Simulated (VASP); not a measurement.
Input of a VASP 6.6.1 run:

File INCAR:

```
PREC = Accurate
ENCUT = 600
EDIFF = 1E-6
ISMEAR = -1
SIGMA = 0.05
LREAL = False
LASPH = True
NELM = 200
ALGO = Normal
ISIF = 2
LWAVE = False
LCHARG = False
MAGMOM = 0 0 0 0 0 0
LORBIT = 11
LSORBIT = True
GGA_COMPAT = False
LORBMOM = True
GGA = CA
NBANDS = 20
```

The input KPOINTS:

```
regular mesh
0
Gamma
  5 5 5
```

POSCAR

```
MgTe
1.0
    0.0000000000      3.2319988239      3.2319988239
    3.2319988239      0.0000000000      3.2319988239
    3.2319988239      3.2319988239      0.0000000000
Te Mg
1 1
Direct
    0.2500000000      0.2500000000      0.2500000000
    0.0000000000      0.0000000000      0.0000000000
```

Potentials or basis: VASP PAW LDA potentials, release 64 (Te, Mg).

The run is started by

```bash
$ cat potpaw_LDA.64/Te/POTCAR potpaw_LDA.64/Mg/POTCAR > POTCAR
$ mpirun -np 1 vasp_ncl > vasp.out
```

(1) What does it give for the net moment?

(2) What does it give for the pressure?

Results:

(1) 0.00 μB per cell.

(2) -1.5 GPa.

Run time: the LDA single point with spin-orbit coupling behind this (2 atoms in its input) needed 1.9 min of wall time on one MPI rank of Intel Xeon 8259CL. The host was shared with other jobs, which can slow a run.
